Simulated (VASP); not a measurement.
Wanted: the native input for a VASP 6.6.1 run.

```
Task                   : single point
Functional             : PBE
Potentials or basis    : VASP PAW PBE potentials, release 64 (Si)
Cutoff                 : 520 eV
k mesh                 : 15 × 15 × 1
Occupations            : gaussian, width 0.1 eV
Spin                   : no spin polarisation
Dipole correction      : yes
Further INCAR settings : ALGO = Normal; EDIFF = 1e-06; NBANDS = 11
```

The structure of Si lies in POSCAR:

```
Si
1.0
    3.9370000000      0.0000000000      0.0000000000
   -1.9685000000      3.4095420147      0.0000000000
    0.0000000000      0.0000000000     28.0000000000
Si
2
Direct
    0.3333333333      0.6666666667      0.5153035714
    0.6666666667      0.3333333333      0.4846964286
```

One way to write it, as run:

INCAR

```
SYSTEM = Si
ALGO = Normal ; DIPOL = 0.5 0.5 0.500
EDIFF = 1E-6 ; ENCUT = 520
GGA = PE ; IDIPOL = 3
ISIF = 2 ; ISMEAR = 0
LASPH = .TRUE. ; LCHARG = .TRUE.
LDIPOL = .TRUE. ; LELF = .TRUE.
LREAL = .FALSE. ; LVACPOTAV = .TRUE.
LVHAR = .TRUE. ; LWAVE = .FALSE.
NBANDS = 11 ; NELM = 100
PREC = Accurate ; SIGMA = 0.1
```

KPOINTS

```
k-points
0
G
  15 15 1
  0 0 0
```

Potentials or basis: VASP PAW PBE potentials, release 64 (Si).

Command:

```sh
$ cat potpaw_PBE.64/Si/POTCAR > POTCAR
$ mpirun -np 1 vasp_std > vasp.out
```

Results of the run:

```yaml
Largest_force: 1.614 eV/Å
Band_gap_on_the_k_mesh: zero (filled and empty bands touch)
```

Wall time 110 s on 1 thread of Intel(R) Xeon(R) 6975P-C (Granite Rapids) (shared host), peak memory 0.47 GiB.
